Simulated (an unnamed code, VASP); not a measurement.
# AgBr: VASP beside the unnamed code

```
Ag Br
1.0
     0.00000    2.90792    2.90792
     2.90792    0.00000    2.90792
     2.90792    2.90792    0.00000
Ag Br
1 1
Direct
  0.00000 0.00000 0.00000
  0.50000 0.50000 0.50000
```

Change from the starting cell: volume scaled by 1.04.

Alike in both runs: task single point; functional PBE; k mesh 8 × 8 × 8; occupations fermi-dirac, width 0.05 eV; no spin polarisation.

|  | VASP | unnamed code |
| --- | --- | --- |
| version | VASP 6.6.1 | unnamed code |
| potentials or method | VASP PAW PBE potentials, release 64 (Ag, Br), cutoff 500 eV | all-electron LAPW, scalar-relativistic |

|  | VASP | unnamed code | unnamed code less VASP |
| --- | --- | --- | --- |
| gap on the k mesh at the Fermi level (eV) | 0.68 | 0.68 | +0.002 |
| least direct gap on the mesh (eV) | 2.48 | 2.48 | +0.002 |
| pressure (GPa) | 0.5 | 0.5 | +0.04 |

The unnamed code ran all-electron here, and VASP with PAW potentials.

How long it took:

- unnamed code: 8.5 s of wall time on 1 thread of an Arm Neoverse V1, started by `dft run input.yaml --threads 1 --pin off --max-ram 2560MiB --backend cpu --events-out ev --progress --plain --runs-dir out`.

Each run was timed once on a host shared with other jobs, which can slow it. A time includes anything else that the run computed. The unnamed code was a development build.
